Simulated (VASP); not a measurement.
Wanted: the native input for a VASP 6.6.1 run.

```yaml
Task: single point
Functional: PBE
Potentials_or_basis: VASP PAW PBE potentials, release 64 (In_d, O, C)
Cutoff: 520 eV
k_mesh: 1 × 1 × 1, shifted
Occupations: fermi-dirac, width 0.01 eV
Spin: no spin polarisation
Dipole_correction: no
Further_INCAR_settings: LREAL = Auto; ALGO = Normal; EDIFF = 1e-06; NBANDS = 204
```

The structure of In16CO24 (a cell with a defect) lies in POSCAR:

```
In16CO24
1.0
   -5.1442825100      5.1442825100      5.1442825100
    5.1442825100     -5.1442825100      5.1442825100
    5.1442825100      5.1442825100     -5.1442825100
In O C
16 24 1
Direct
    0.3011587130      0.5574760901      0.7418463105
    0.7293554529      0.4812562287      0.2558975907
    0.0208495548      0.5069581608      0.0042003914
    0.0060335917     -0.0055951437      0.5017132117
    0.7711662399      0.2910877264      0.5327074271
    0.2588294864      0.7262069089      0.4670409324
    0.7940946074      0.0385600907      0.7537776148
    0.2238179956      0.9701225565      0.2547320248
    0.5418038365      0.7530061758      0.2826756690
    0.7593470989      0.7850737187      0.0351423157
    0.5144742721      0.0017461133     -0.0027921289
    0.5257059648      0.5165620268      0.5146113175
    0.2491355204      0.2055950461      1.0048972796
    0.5036544931      0.2546109195      0.7149491679
    0.9723976065      0.2562273743      0.2227169674
    0.0448477508      0.7534492891      0.7881074751
    0.5456318728      0.7868720258      0.5474255145
    0.7957323479      0.5495893732      0.5439168620
    0.4460250765      0.1287044401      0.8559123632
    0.7795134681      0.7350762701      0.2672717716
    0.2414165625      0.4643568846      0.4593561873
    0.2846733237      0.0020588877      0.0537556986
    0.4850338206      0.4745398402      0.2570947450
    0.9674861344      0.7309071756      0.9954544662
    0.7339277135      0.2381615896      0.2611855001
    0.9697665302      0.5152812846      0.2353203771
    0.2320205000      0.9641771210      0.4929755501
    0.0468737865      0.2742123896      0.0205420289
    0.0573100329      0.4912890175      0.7672042685
    0.7414238998      0.9913323170      0.9583757289
    0.2840711017      0.7371499315      0.2292192347
    0.9958816395      0.9582604553      0.7297538564
    0.7598400734      0.2774115724      0.7769628694
    0.2579418019      0.7682556299      0.7180909083
    0.2461309225      0.2912018337      0.7206496713
    0.5031549094      0.7737035227      0.0362755155
    0.0143670181      0.0517751503      0.2781771797
    0.7772507618      0.0422736309      0.4891974722
    0.5596036949      0.5463697794      0.7681084762
    0.4831458022      0.2321986589      0.4603606033
    0.3599649701      0.3565720771      0.8928012781
```

One way to write it, as run:

INCAR

```
SYSTEM = In16CO24
  ALGO = Normal
  EDIFF = 1E-6
  ENCUT = 520
  GGA = PE
  GGA_COMPAT = .False.
  ISIF = 2
  ISMEAR = -1
  LASPH = .True.
  LCHARG = .False.
  LREAL = Auto
  LWAVE = .False.
  NBANDS = 204
  NELM = 120
  PREC = Accurate
  SIGMA = 0.01
```

KPOINTS

```
Automatic mesh
0
Gamma
  1 1 1
  0.25 0.25 0.25
```

Potentials or basis: VASP PAW PBE potentials, release 64 (In_d, O, C).

Command:

```sh
$ cat potpaw_PBE.64/In_d/POTCAR potpaw_PBE.64/O/POTCAR potpaw_PBE.64/C/POTCAR > POTCAR
$ mpirun -np 1 vasp_std > vasp.out
```

Results of the run:

```
Pressure               : 5.4 GPa
Largest force          : 1.754 eV/Å
Band gap on the k mesh : 0.83 eV
```

Caveat: the k points lie up to 0.86 Å⁻¹ apart, too coarse for converged energies, forces and pressures; spin-orbit coupling is left out, which moves the levels of the heavy elements.

Wall time 7.5 min on 1 thread of Intel Xeon 8259CL, on a shared host, peak memory 0.72 GiB.
